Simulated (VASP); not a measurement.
Wanted: the native input for a VASP 6.6.1 run.

| Property | Result |
| --- | --- |
| Task | single point |
| Functional | r2SCAN |
| Potentials or basis | VASP PAW PBE potentials, release 64 (W_sv, S) |
| Cutoff | 520 eV |
| k mesh | 12 × 12 × 2 |
| Occupations | gaussian, width 0.02 eV |
| Spin | no spin polarisation |
| Dipole correction | no |
| Further INCAR settings | ALGO = Normal; EDIFF = 1e-07; NBANDS = 49 |

WS2:

```xyz
9
Lattice="3.1215 0.0000 0.0000 -1.5608 2.7033 0.0000 0.0000 0.0000 18.0941" Properties=species:S:1:pos:R:3 pbc="T T T"
W     1.5608    0.9011   11.9372
W     0.0000    1.8022   17.8083
W     0.0000    1.8022    6.0660
S     1.5608    0.9011   19.3719
S     1.5608    0.9011    7.6317
S     0.0000    1.8022   13.5022
S     1.5608    0.9011   16.2427
S     1.5608    0.9011    4.5024
S     0.0000    1.8022   10.3722
```

These files were run (other wordings do the same):

POSCAR

```
WS2
1.0
    3.1215237846      0.0000000000      0.0000000000
   -1.5607618923      2.7033188960      0.0000000000
    0.0000000000      0.0000000000     18.0941416184
W S
3 6
Direct
    0.6666666667      0.3333333333      0.6597261060
    0.3333333333      0.6666666667      0.9842027614
    0.3333333333      0.6666666667      0.3352491331
    0.6666666667      0.3333333333      1.0706182656
    0.6666666667      0.3333333333      0.4217755887
    0.3333333333      0.6666666667      0.7462190282
    0.6666666667      0.3333333333      0.8976764904
    0.6666666667      0.3333333333      0.2488335616
    0.3333333333      0.6666666667      0.5732330550
```

INCAR.step1

```
SYSTEM = WS2
PREC     = Accurate       ! precision mode
ENCUT    = 520            ! plane-wave cutoff, eV
ISMEAR   = 0              ! smearing method
SIGMA    = 0.02           ! smearing width, eV
LREAL    = .False.        ! projectors in reciprocal space
LASPH    = .True.         ! aspherical terms in the spheres
NELM     = 100            ! most SCF steps
NBANDS   = 49             ! bands
GGA      = PE             ! functional
ALGO     = Normal         ! electronic algorithm
EDIFF    = 1E-4           ! SCF threshold, eV
LWAVE    = .True.         ! write WAVECAR
LCHARG   = .False.        ! write CHGCAR
```

INCAR.step2

```
SYSTEM = WS2
PREC     = Accurate       ! precision mode
ENCUT    = 520            ! plane-wave cutoff, eV
EDIFF    = 1E-7           ! SCF threshold, eV
ISMEAR   = 0              ! smearing method
SIGMA    = 0.02           ! smearing width, eV
LREAL    = .False.        ! projectors in reciprocal space
LASPH    = .True.         ! aspherical terms in the spheres
NELM     = 100            ! most SCF steps
ALGO     = Normal         ! electronic algorithm
ISIF     = 2              ! what is computed and relaxed
LWAVE    = .False.        ! write WAVECAR
LCHARG   = .False.        ! write CHGCAR
METAGGA  = R2SCAN         ! meta-GGA
LMIXTAU  = .True.       
NBANDS   = 49             ! bands
ISTART   = 1
```

KPOINTS

```
regular mesh
0
Gamma
  12 12 2
  0 0 0
```

Potentials or basis: VASP PAW PBE potentials, release 64 (W_sv, S).

Run with:

```sh
$ cat potpaw_PBE.64/W_sv/POTCAR potpaw_PBE.64/S/POTCAR > POTCAR
$ cp INCAR.step1 INCAR
$ mpirun -np 1 vasp_std > vasp.out
$ cp INCAR.step2 INCAR
$ mpirun -np 1 vasp_std > vasp.out
```

Results of the run:

- Pressure: 8.2 GPa
- Largest force: 0.025 eV/Å
- Band gap on the k mesh: 0.89 eV (least direct gap 2.05 eV)

Caveat: the cell stands under pressure; the PAW data sets were made with another functional, which shifts forces and pressure a little; spin-orbit coupling is left out, which moves the levels of the heavy elements.

Run time: 17 min on 1 thread of AMD EPYC 9R45 96-Core Processor (Zen 5), with other jobs on the host, peak memory 0.4 GiB.
